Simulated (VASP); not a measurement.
Crystal: GaN.

```
Ga N
1.0
     2.96720    0.00000    0.00000
    -1.48360    2.56967    0.00000
     0.00000    0.00000    5.03293
Ga N
2 2
Direct
  0.00000 0.00000 0.00000
  0.00000 0.00000 0.50000
  0.33333 0.66667 0.25000
  0.66667 0.33333 0.75000
```

Base run:

| Item | Value |
| --- | --- |
| Program | VASP 6.6.1 |
| Functional | PBE |
| Potentials or basis | VASP PAW PBE potentials, release 64 (Ga_d, N) |
| Cutoff | 520 eV |
| k mesh | 6 × 6 × 4 |
| Occupations | gaussian, width 0.01 eV |
| Spin | no spin polarisation |

Its results: band gap on the k mesh 1.32 eV (least direct gap 1.77 eV); pressure 8.9 GPa.

**Question.** The run is repeated on the same cell with these changes: functional from PBE to HSE06; further incar settings from ALGO = Normal; EDIFF = 1e-07; NBANDS = 26 to ALGO = Normal; EDIFF = 1e-06; NBANDS = 26. What comes out?

**Answer.** Band gap on the k mesh 2.66 eV (least direct gap 3.07 eV); pressure -0.5 GPa.

Caveats: the cell stands under pressure (at least some runs); the PAW data sets were made with another functional, which shifts forces and pressure a little (at least some runs).

A k mesh can miss the band edges.

Wall-clock times with 4 atoms in the input: PBE single point, 27 s on one MPI rank; HSE06 single point, 31 min on 4 MPI ranks. They ran on Intel Xeon Platinum 8488C (Sapphire Rapids). Launch command of the longer: `mpirun -np 4 vasp_std > vasp.out`. The times give a sense of scale, and aren't a controlled comparison. The hosts were shared with other jobs, which can slow a run.
